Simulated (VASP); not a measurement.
Set up this calculation in VASP 6.6.1, as the native input.

| Property | Result |
| --- | --- |
| Task | single point |
| Functional | PBE |
| Potentials or basis | VASP PAW PBE potentials, release 64 (Mg, Zr_sv, H) |
| Cutoff | 520 eV |
| k mesh | 10 × 10 × 8 |
| Occupations | fermi-dirac, width 0.15 eV |
| Spin | no spin polarisation |
| Dipole correction | no |
| Further INCAR settings | ALGO = Normal; EDIFF = 1e-06; NBANDS = 18 |

The structure of MgZrH5 lies in POSCAR:

```
MgZrH5
1.0
    3.5119090725      0.0000000000      0.0000000000
    0.0000000000      3.5119090725      0.0000000000
    0.0000000000      0.0000000000      4.4154807895
Mg Zr H
1 1 5
Direct
    0.5000000000      0.5000000000      0.0000000000
    0.0000000000      0.0000000000      0.5000000000
    0.0000000000      0.5000000000      0.2646043966
    0.0000000000      0.5000000000      0.7353956034
    0.5000000000      0.0000000000      0.2646043966
    0.5000000000      0.0000000000      0.7353956034
    0.0000000000      0.0000000000      0.0000000000
```

These files were run (other wordings do the same):

INCAR

```
SYSTEM = MgZrH5
PREC = Accurate
ENCUT = 520
EDIFF = 1E-6
ISMEAR = -1
SIGMA = 0.15
LREAL = .False.
LASPH = .True.
NELM = 80
ALGO = Normal
ISIF = 2
LWAVE = .False.
LCHARG = .True.
GGA = PE
LELF = .True.
LVHAR = .True.
NBANDS = 18
```

KPOINTS

```
Automatic mesh
0
Gamma
  10 10 8
  0 0 0
```

Potentials or basis: VASP PAW PBE potentials, release 64 (Mg, Zr_sv, H).

Launch:

```bash
$ cat potpaw_PBE.64/Mg/POTCAR potpaw_PBE.64/Zr_sv/POTCAR potpaw_PBE.64/H/POTCAR > POTCAR
$ mpirun -np 1 vasp_std > vasp.out
```

It gave:

```json
{
  "Pressure": "-0.3 GPa",
  "Largest force": "0.009 eV/Å",
  "Band gap on the k mesh": "zero (an odd number of electrons rules out a gap without spin polarisation)"
}
```

Caveat: an odd number of electrons without spin polarisation forces a metal; a magnetic or distorted state may lie lower.

Run time: 3.5 min on 1 thread of Intel Xeon 8259CL, on a shared host, peak memory 0.22 GiB.
